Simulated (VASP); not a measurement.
# ZnC2 (I4/mmm) in VASP: further runs

The runs below take ZnC2 through electric field gradients, vibrations by perturbation theory, with LDA.

Everything below comes from runs of VASP 6.6.1. Logs are shortened: lines on timing, memory, paths and dates and some standing lists are left out, and cuts for length are marked.

## 1. The cell of the first run

It takes space group I4/mmm (No. 139, tetragonal). The conventional cell has a = 3.916 Å, b = 3.916 Å, c = 4.991 Å, α = 90.00°, β = 90.00°, γ = 90.00°. Within 2.5 Å of Zn (site symmetry 4/mmm) lie 2 C at 1.88 Å. C (site symmetry 4mm) has 1 C at 1.24 Å within 1.7 Å.

## 2. Electric field gradients, LDA

INCAR reads:

```
SYSTEM = ZnC2
PREC = Accurate
ENCUT = 520
EDIFF = 1E-8
ISMEAR = 0
SIGMA = 0.01
LREAL = .False.
LASPH = .True.
NELM = 80
ALGO = Normal
ISIF = 2
LWAVE = .False.
LCHARG = .False.
GGA = CA
LEFG = .True.
NBANDS = 17
```

KPOINTS reads:

```
Automatic mesh
0
Gamma
  8 8 8
  0 0 0
```

POSCAR reads:

```
ZnC2
1.0
   -1.9580568463      1.9580568463      2.4955690699
    1.9580568463     -1.9580568463      2.4955690699
    1.9580568463      1.9580568463     -2.4955690699
Zn C
1 2
Direct
    0.0000000000      0.0000000000      0.0000000000
    0.6238861176      0.6238861176      0.0000000000
    0.3761138824      0.3761138824      0.0000000000
```

Potentials or basis: VASP PAW LDA potentials, release 64 (Zn, C).

Started as:

```bash
$ cat potpaw_LDA.64/Zn/POTCAR potpaw_LDA.64/C/POTCAR > POTCAR
$ mpirun -np 1 vasp_std > vasp.out
```

OUTCAR:

```text
SYSTEM = ZnC2
   PREC = Accurate
   ENCUT = 520
   EDIFF = 1E-8
   ISMEAR = 0
   LREAL = .False.
   LASPH = .True.
   NELM = 80
   ISIF = 2
   GGA = CA

 ion  position               nearest neighbor table
   1  0.000  0.000  0.000-   2 1.88   3 1.88
   2  0.624  0.624  0.000-   3 1.24   1 1.88
   3  0.376  0.376  0.000-   2 1.24   1 1.88

  LATTYP: Found a body centered tetragonal cell.
 ALAT       =     3.9161136926
 C/A-ratio  =     1.2745130840

  Lattice vectors:

 A1 = (  -1.9580568463,   1.9580568463,   2.4955690699)
 A2 = (   1.9580568463,  -1.9580568463,   2.4955690699)
 A3 = (   1.9580568463,   1.9580568463,  -2.4955690699)

Analysis of symmetry for initial positions (statically):
=====================================================================
 Subroutine PRICEL returns:
 Original cell was already a primitive cell.

 Routine SETGRP: Setting up the symmetry group for a
 body centered tetragonal supercell.

 Subroutine GETGRP returns: Found 16 space group operations
 (whereof 16 operations were pure point group operations)
 out of a pool of 16 trial point group operations.

The static configuration has the point symmetry D_4h.

Analysis of symmetry for dynamics (positions and initial velocities):
=====================================================================
 Subroutine PRICEL returns:
 Original cell was already a primitive cell.

 Routine SETGRP: Setting up the symmetry group for a
 body centered tetragonal supercell.

 Subroutine GETGRP returns: Found 16 space group operations
 (whereof 16 operations were pure point group operations)
 out of a pool of 16 trial point group operations.

The dynamic configuration has the point symmetry D_4h.

 Subroutine INISYM returns: Found 16 space group operations
 (whereof 16 operations are pure point group operations),
 and found     1 'primitive' translations

----------------------------------------------------------------------------------------

                                     Primitive cell

  volume of cell :      38.2719

  direct lattice vectors                    reciprocal lattice vectors
    -1.958056846  1.958056846  2.495569070     0.000000000  0.255355201  0.200355104
     1.958056846 -1.958056846  2.495569070     0.255355201  0.000000000  0.200355104
     1.958056846  1.958056846 -2.495569070     0.255355201  0.255355201  0.000000000

  length of vectors
     3.727712195  3.727712195  3.727712195     0.324574254  0.324574254  0.361126789

  position of ions in fractional coordinates (direct lattice)
     0.000000000  0.000000000  0.000000000
     0.623886118  0.623886118  0.000000000
     0.376113882  0.376113882  0.000000000

  ion indices of the primitive-cell ions
   primitive index   ion index
                 1           1
                 2           2
                 3           3

----------------------------------------------------------------------------------------

 KPOINTS: Automatic mesh

Automatic generation of k-mesh.
 Grid dimensions read from file:
 generate k-points for:    8    8    8

 Generating k-lattice:

  Cartesian coordinates                     Fractional coordinates (reciprocal lattice)
     0.000000000  0.031919400  0.025044388     0.125000000  0.000000000  0.000000000
     0.031919400  0.000000000  0.025044388     0.000000000  0.125000000  0.000000000
     0.031919400  0.031919400  0.000000000     0.000000000  0.000000000  0.125000000

  Length of vectors
     0.040571782  0.040571782  0.045140849

  Shift w.r.t. Gamma in fractional coordinates (k-lattice)
     0.000000000  0.000000000  0.000000000

 Subroutine IBZKPT returns following result:
 ===========================================

 Found     59 irreducible k-points:

 Following reciprocal coordinates:
            Coordinates               Weight
  0.000000  0.000000  0.000000      1.000000
  0.125000  0.000000  0.000000      8.000000
  0.250000  0.000000  0.000000      8.000000
  0.375000  0.000000 -0.000000      8.000000
  0.500000  0.000000  0.000000      4.000000
  0.125000  0.125000  0.000000      8.000000
[... 16 lines left out ...]
  0.250000  0.125000  0.125000     16.000000
  0.375000  0.125000  0.125000      8.000000
 [... further k-points ...]
   k-points           NKPTS =     59   k-points in BZ     NKDIM =     59   number of bands    NBANDS=     17
   number of dos      NEDOS =    301   number of ions     NIONS =      3
   total plane-waves  NPLWV =  21952
   dimension x,y,z NGX =    28 NGY =   28 NGZ =   28
   dimension x,y,z NGXF=    56 NGYF=   56 NGZF=   56
   ions per type =               1   2
   NGX,Y,Z   is equivalent  to a cutoff of  12.49, 12.49, 12.49 a.u.
   NGXF,Y,Z  is equivalent  to a cutoff of  24.97, 24.97, 24.97 a.u.
 SYSTEM =  ZnC2
   PREC   = accura    normal or accurate (medium, high low for compatibility)
   ISTART =      0    job   : 0-new  1-cont  2-samecut
   ICHARG =      2    charge: 1-file 2-atom 10-const
   ISPIN  =      1    spin polarized calculation?
   LNONCOLLINEAR =      F non collinear calculations
   LSORBIT =      F    spin-orbit coupling
   LASPH  =      T    aspherical Exc in radial PAW
   ENCUT  =  520.0 eV  38.22 Ry    6.18 a.u.   6.93  6.93  6.93*2*pi/ulx,y,z
   NELM   =     80;   NELMIN=  2; NELMDL= -5     # of ELM steps
   EDIFF  = 0.1E-07   stopping-criterion for ELM
   LREAL  =      F    real-space projection
   EDIFFG = 0.1E-06   stopping-criterion for IOM
   NSW    =      0    number of steps for IOM
   IBRION =     -1    ionic relax: 0-MD 1-quasi-New 2-CG
   NFREE  =      0    steps in history (QN), initial steepest desc. (CG)
   ISIF   =      2    stress and relaxation
   ISYM   =      2    0-nonsym 1-usesym 2-fastsym
   POTIM  = 0.5000    time-step for ionic-motion
   TEBEG  =    0.0;   TEEND  =   0.0 temperature during run
   PSTRESS=    0.0 pullay stress
   NELECT =      20.0000    total number of electrons
   NUPDOWN=      -1.0000    fix difference up-down
   EMIN   =  10.00;   EMAX   =-10.00  energy-range for DOS
   EFERMI =   0.00;   METHOD = LEGACY
   ISMEAR =     0;   SIGMA  =   0.01  broadening in eV -4-tet -1-fermi 0-gaus
   EFERMI_NEDOS =   21; number of points for ismear=-14 and -15
   IALGO  =     38    algorithm
   IMIX   =      4    mixing-type and parameters
     AMIX     =   0.40;   BMIX     =  1.00
     AMIX_MAG =   1.60;   BMIX_MAG =  1.00
  volume/ion in A,a.u.               =      12.76        86.09
  Fermi-wavevector in a.u.,A,eV,Ry     =   1.318636  2.491860 23.657805  1.738800
  Thomas-Fermi vector in A             =   2.448591
   LORBIT       =      0    0 simple, 1 ext, 2 COOP (PROOUT), +10 PAW based schemes
   GGA     = CA    functional components
   LHFCALC =     F    Hartree Fock is set to
   AEXX    =    0.0000 exact exchange contribution
   IVDW    =     0    specifies the selected vdW correction
   LEPSILON=     F    determine dielectric tensor
   LRPA    =     F    only Hartree local field effects (RPA)
 non-spin polarized calculation
 Gauss-broadening in eV      SIGMA  =   0.01
  energy-cutoff  :      520.00
  volume of cell :       38.27
 maximum number of plane-waves:      1058
   NGX = 13   NGY = 13   NGZ = 13

 number of electron      20.0000021 magnetization

 Free energy of the ion-electron system (eV)
  ---------------------------------------------------
  ext. energy  EPLUGINS =         0.00000000
  ---------------------------------------------------
  free energy    TOTEN  =       -18.98192181 eV

  energy without entropy =      -18.98192181  energy(sigma->0) =      -18.98192181

 E-fermi :   0.7827     XC(G=0): -10.6050

 val. band max:        0.7108566846   @ k =  -0.2500   0.2500   0.2500
 cond. band min:       4.0886566094   @ k =   0.5000   0.0000   0.0000
 fundamental gap:      3.3777999249
 Fermi energy:         0.7827051578

 k-point     1 :       0.0000    0.0000    0.0000
  band No.  band energies     occupation
      1     -12.7737      2.00000
      2      -6.2181      2.00000
      3      -5.1073      2.00000
      4      -5.1073      2.00000
      5      -4.9290      2.00000
      6      -4.9055      2.00000
[... 9 lines left out ...]
     16      13.3417      0.00000
     17      13.5120      0.00000
[... 443 lines left out ...]
      1     -11.9054      2.00000
      2      -7.1411      2.00000
      3      -5.2739      2.00000
      4      -5.2247      2.00000
      5      -4.8593      2.00000
      6      -4.8395      2.00000
[... 9 lines left out ...]
     16      14.7868      0.00000
     17      16.8390      0.00000

 [... further k-points ...]

------------------------ aborting loop because EDIFF is reached ----------------------------------------

  FORCE on cell =-STRESS in cart. coord.  units (eV):
  Direction    XX          YY          ZZ          XY          YZ          ZX
  --------------------------------------------------------------------------------------
  -------------------------------------------------------------------------------------
  Total        0.0067648      0.0067648      0.4153779      0.0000000      0.0000000     -0.0000000
  in kB        0.2831949      0.2831949     17.3889677      0.0000000      0.0000000     -0.0000000
  external PRESSURE =       5.9851192 kB  Pullay stress =       0.0000000 kB

 VOLUME and BASIS-vectors are now :
 -----------------------------------------------------------------------------
  energy-cutoff  :      520.00
  volume of cell :       38.27
      direct lattice vectors                 reciprocal lattice vectors
    -1.958056846  1.958056846  2.495569070     0.000000000  0.255355201  0.200355104
     1.958056846 -1.958056846  2.495569070     0.255355201  0.000000000  0.200355104
     1.958056846  1.958056846 -2.495569070     0.255355201  0.255355201  0.000000000

 POSITION                                       TOTAL-FORCE (eV/Angst)
 -----------------------------------------------------------------------------------
      0.00000      0.00000      0.00000         0.000000      0.000000     -0.000000
      0.00000      0.00000      3.11390        -0.000000     -0.000000      0.016668
      0.00000      0.00000      1.87724         0.000000      0.000000     -0.016668
 -----------------------------------------------------------------------------------
    total drift:                               -0.000000     -0.000000      0.000000

  FREE ENERGIE OF THE ION-ELECTRON SYSTEM (eV)
  ---------------------------------------------------
  free  energy   TOTEN  =       -18.9819218071 eV

  energy  without entropy=      -18.9819218071  energy(sigma->0) =      -18.98192181

 Electric field gradients (V/A^2)
---------------------------------------------------------------------
 ion       V_xx      V_yy      V_zz      V_xy      V_xz      V_yz
---------------------------------------------------------------------
   1     128.428   128.428  -256.856    -0.008    -0.006    -0.006
   2      28.637    28.637   -57.273    -0.001    -0.001    -0.001
   3      28.637    28.637   -57.273    -0.001    -0.001    -0.001
---------------------------------------------------------------------

 Electric field gradients after diagonalization (V/A^2)
 (convention: |V_zz| > |V_xx| > |V_yy|)
----------------------------------------------------------------------
 ion       V_xx      V_yy      V_zz     asymmetry (V_yy - V_xx)/ V_zz
----------------------------------------------------------------------
   1     128.436   128.420  -256.856       0.000
   2      28.637    28.636   -57.273       0.000
   3      28.637    28.636   -57.273       0.000
----------------------------------------------------------------------

           NMR quadrupolar parameters

 Cq : quadrupolar parameter    Cq=e*Q*V_zz/h
 eta: asymmetry parameters     (V_yy - V_xx)/ V_zz
 Q  : nuclear electric quadrupole moment in mb (millibarn)
----------------------------------------------------------------------
 ion       Cq(MHz)       eta       Q (mb)
----------------------------------------------------------------------
   1      -0.621       0.000       1.000
   2      -0.138       0.000       1.000
   3      -0.138       0.000       1.000
----------------------------------------------------------------------
```

Run time: 70 s. Hardware: 1 thread of Intel Xeon 8259CL, shared host; peak memory 0.16 GiB.

Results:

- Free energy: -18.9819 eV
- Pressure: 0.6 GPa
- Largest force: 0.017 eV/Å
- Band gap on the k mesh: 3.38 eV (least direct gap 3.85 eV)
- Largest electric field gradient by atom: Zn -256.9; C -57.3 V/Å²

Forces in eV/Å, atoms in the order of the input:
```
Zn   0.000  0.000  0.000
C    0.000  0.000  0.017
C    0.000  0.000 -0.017
```

Stress tensor (GPa, compression positive):
```
0.03 0.00 0.00
0.00 0.03 0.00
0.00 0.00 1.74
```

Levels at points of the mesh, in eV from the valence-band top:
```
           k point  band 8  band 9  band 10  band 11  band 12  band 13
(0.00, 0.00, 0.00)   -3.30   -0.65    -0.65     4.84     4.84     8.22
(0.50, 0.00, 0.00)   -2.75   -0.96    -0.47     3.38     4.11     7.01
(0.50, 0.50, 0.00)   -4.32   -2.94    -1.05     3.38     7.82     7.99
(0.50, 0.50, 0.50)   -2.84   -2.84    -2.09     5.24     7.08     7.84
```

Electric field gradients, principal values (V/Å²):
| atom | least | middle | greatest (by size) |
| --- | --- | --- | --- |
| 1 Zn | 128.420 | 128.436 | -256.856 |
| 2 C | 28.636 | 28.637 | -57.273 |
| 3 C | 28.636 | 28.637 | -57.273 |

Caveat: without QUAD_EFG the Cq values of the log hold for a quadrupole moment of 1 mb, not for the nuclei. A k mesh can miss the band edges.

(Continued in part 2 of 3.)
